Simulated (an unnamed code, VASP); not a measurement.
## One calculation of Ga, two programs

POSCAR

```
Ga
1.0
    2.8329147839      0.0000000000      0.0000000000
    0.0000000000      3.3459704005      0.0000000000
   -1.3697795742      0.0000000000      4.0685336955
Ga
2
Direct
    0.1345962700      0.7500000000      0.7701668300
    0.8654037300      0.2500000000      0.2298331700
```

INCAR.step1

```
SYSTEM = Ga
ALGO = Normal
EDIFF = 1E-4
ENCUT = 520
GGA = PE
ISMEAR = -1
LASPH = .True.
LCHARG = .False.
LREAL = .False.
LWAVE = .True.
NBANDS = 20
NELM = 60
PREC = Accurate
SIGMA = 0.05
```

Contents of INCAR.step2:

```
SYSTEM = Ga
ALGO = Normal
EDIFF = 1E-6
ENCUT = 520
ISIF = 2
ISMEAR = -1
ISTART = 1
LASPH = .True.
LCHARG = .False.
LMIXTAU = .True.
LREAL = .False.
LWAVE = .False.
METAGGA = R2SCAN
NBANDS = 20
NELM = 60
PREC = Accurate
SIGMA = 0.05
```

The input KPOINTS:

```
k-points
0
Gamma
  10 8 7
  0 0 0
```

input.yaml

```yaml
crystal:
  lattice:
    - [2.8329147839, 0.0, 0.0]
    - [0.0, 3.3459704005, 0.0]
    - [-1.3697795742, 0.0, 4.0685336955]
  atoms:
    - { symbol: Ga, position: [0.13459627, 0.75, 0.77016683] }
    - { symbol: Ga, position: [0.86540373, 0.25, 0.22983317] }
hamiltonian:
  xc: r2scan
  pseudopotentials: { kind: paw }
kpoints:
  mp_grid: { grid: [10, 8, 7] }
scf:
  occupations: { method: fermi_dirac, width: 0.05 }
output:
  forces: true
  stress: true
  eigenvalues: true
  write_density: true
  write_potential: true
  elf: true
  volumetric_format: npy
```

Alike in both runs: task single point; functional r2SCAN; k mesh 10 × 8 × 7; occupations fermi-dirac, width 0.05 eV; no spin polarisation.

|  | VASP | unnamed code |
| --- | --- | --- |
| version | VASP 6.6.1 | unnamed code |
| potentials or method | VASP PAW PBE potentials, release 64 (Ga_d) | unnamed-code PAW |
| plane-wave cutoff (eV) | 520 | 500 |
| valence electrons in the cell | 26 | 26 |

|  | VASP | unnamed code | unnamed code less VASP |
| --- | --- | --- | --- |
| gap on the k mesh at the Fermi level (eV) | none | none | - |
| pressure (GPa) | -3.2 | -3.2 | +0.01 |
| traceless stress, the component that is largest in VASP (GPa) | -0.63 | -0.61 | +0.020 |
| rms of the force components (eV/Å) | 0.016 | 0.021 | +0.0049 |

VASP's potentials were made for PBE, not for r2SCAN. Atom by atom the forces differ by 0.005 eV/Å (rms over components). A gap of «none» marks a metal or a gap that the smearing closes.

Cost of the runs:

- unnamed code: 3.6 s of wall time on 2 threads of an AMD EPYC 9R45 (Zen 5), started by `dft run input.yaml --threads 2 --pin off --max-ram 5632MiB --backend cpu --events-out ev --progress --plain --runs-dir out`.

Each run was timed once on a host shared with other jobs, which can slow it. A time includes anything else that the run computed. The unnamed code was a development build. These times show the scale of the cost.
